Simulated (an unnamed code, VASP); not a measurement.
**Two plane-wave programs on TiC**

```xyz
4
Lattice="0.0000 -2.1467 -2.1467 0.0000 2.1467 -2.1467 4.2934 0.0000 0.0000" Properties=species:S:1:pos:R:3 pbc="T T T"
Ti    2.1440   -0.0107   -2.1394
Ti    0.0027    0.0107   -0.0073
C     0.0021   -0.0585   -2.1857
C     2.1446    0.0585    0.0390
```

Alike in both runs: task single point; functional PBEsol; k mesh 12 × 12 × 8; occupations gaussian, width 0.15 eV; no spin polarisation.

|  | VASP | unnamed code |
| --- | --- | --- |
| version | VASP 6.6.1 | unnamed code |
| potentials or method | VASP PAW PBE potentials, release 64 (Ti_sv, C) | scalar-relativistic, plane waves, PAW |
| plane-wave cutoff (eV) | 600 | 420 |
| valence electrons in the cell | 32 | 32 |

```csv
,VASP,unnamed code,unnamed code less VASP
gap on the k mesh at the Fermi level (eV),none,none,-
pressure (GPa),0.9,0.7,-0.16
"traceless stress, the component that is largest in VASP (GPa)",0.98,0.97,-0.005
rms of the force components (eV/Å),0.393,0.392,-0.0007
```

VASP's potentials were made for PBE, not for PBEsol. Atom by atom the forces differ by 0.002 eV/Å (rms over components). A gap of «none» marks a metal or a gap that the smearing closes.

Time and hardware:

- unnamed code: 11 s of wall time on 1 thread of an Intel Xeon 6975P-C (Granite Rapids), started by `dft run input.yaml --threads 1 --pin off --max-ram 2560MiB --backend cpu --events-out ev --progress --plain --runs-dir out`.

Each run was timed once on a host shared with other jobs, which can slow it. A run may also have computed things that aren't shown. The unnamed code was a development build. These times show the scale of the cost.
